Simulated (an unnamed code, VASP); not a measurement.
**Two plane-wave programs on RbNa3Te2**

Contents of INCAR:

```
SYSTEM = RbNa3Te2
PREC     = Accurate       ! precision mode
ENCUT    = 520            ! plane-wave cutoff, eV
EDIFF    = 1E-7           ! SCF threshold, eV
ISMEAR   = 0              ! smearing method
SIGMA    = 0.1            ! smearing width, eV
LREAL    = .FALSE.        ! projectors in reciprocal space
LASPH    = .TRUE.         ! aspherical terms in the spheres
NELM     = 100            ! most SCF steps
ALGO     = Normal         ! electronic algorithm
ISIF     = 2              ! what is computed and relaxed
LWAVE    = .FALSE.        ! write WAVECAR
LCHARG   = .FALSE.        ! write CHGCAR
GGA      = PE             ! functional
NBANDS   = 30             ! bands
```

The input KPOINTS:

```
regular mesh
0
G
  6 6 2
  0 0 0
```

Contents of POSCAR:

```
RbNa3Te2
1.0
    4.3610627200      0.0000000000      0.0000000000
   -2.1805313600      3.7767911000      0.0000000000
    0.0000000000      0.0000000000     10.7581472100
Rb Na Te
1 3 2
Direct
    0.0000000000      0.0000000000      0.0000000000
    0.3333333300      0.6666666700      0.1657571800
    0.6666666700      0.3333333300      0.8342428200
    0.0000000000      0.0000000000      0.5000000000
    0.3333333300      0.6666666700      0.6686666600
    0.6666666700      0.3333333300      0.3313333400
```

Input for the unnamed code:

```yaml
crystal:
  lattice:
    - [4.36106272, 0.0, 0.0]
    - [-2.18053136, 3.7767911, 0.0]
    - [0.0, 0.0, 10.75814721]
  atoms:
    - { symbol: Rb, position: [0.0, 0.0, 0.0] }
    - { symbol: Na, position: [0.33333333, 0.66666667, 0.16575718] }
    - { symbol: Na, position: [0.66666667, 0.33333333, 0.83424282] }
    - { symbol: Na, position: [0.0, 0.0, 0.5] }
    - { symbol: Te, position: [0.33333333, 0.66666667, 0.66866666] }
    - { symbol: Te, position: [0.66666667, 0.33333333, 0.33133334] }
basis:
  ecutwfc: 420
kpoints:
  mp_grid: { grid: [6, 6, 2] }
hamiltonian:
  xc: pbe
scf:
  occupations: { method: gaussian, width: 0.1 }
  lower_state_search: "off"
output:
  forces: true
  stress: true
  eigenvalues: true
```

Change from the starting cell: species swapped into the InSn2Te3 type (P-3m1, No. 164).

Alike in both runs: task single point; functional PBE; k mesh 6 × 6 × 2; occupations gaussian, width 0.1 eV; no spin polarisation.

|  | VASP | unnamed code |
| --- | --- | --- |
| version | VASP 6.6.1 | unnamed code |
| potentials or method | VASP PAW PBE potentials, release 64 (Rb_sv, Na_pv, Te) | scalar-relativistic, plane waves, PAW |
| plane-wave cutoff (eV) | 520 | 420 |
| valence electrons in the cell | 42 | 68 |

VASP gave:

```
gap on the k mesh at the Fermi level (eV)                     : none
pressure (GPa)                                                : 3.8
traceless stress, the component that is largest in VASP (GPa) : -4.58
rms of the force components (eV/Å)                            : 0.636
```

**Question.** Which values does the unnamed code return?

**Answer.** gap on the k mesh at the Fermi level (eV): none; pressure (GPa): 3.7; traceless stress, the component that is largest in VASP (GPa): -4.59; rms of the force components (eV/Å): 0.639.

Atom by atom the forces differ by 0.002 eV/Å (rms over components). A gap of «none» marks a metal or a gap that the smearing closes. The functional is the same, so the differences come from potentials, cutoffs and numerics. VASP's potentials hold 42 valence electrons a cell and the unnamed code's 68, so a difference there can come from the potentials and not from the codes.

Neither program's run includes spin-orbit coupling.

Run times:

|  | unnamed code | VASP |
| --- | --- | --- |
| wall time | 9.1 s | not given |
| run on | 1 thread | 1 core |
| processor | Intel Xeon Platinum 8259CL (Skylake/Cascade Lake) | Intel Xeon 8259CL |
| launch command | `dft run input.yaml --threads 1 --pin off --max-ram 2560MiB --backend cpu --events-out ev --progress --plain --runs-dir out` | `mpirun -np 1 vasp_std > vasp.out` |

Each run was timed once on a shared host, so it is rough. A run may also have computed things that aren't shown. The unnamed code was a development build.
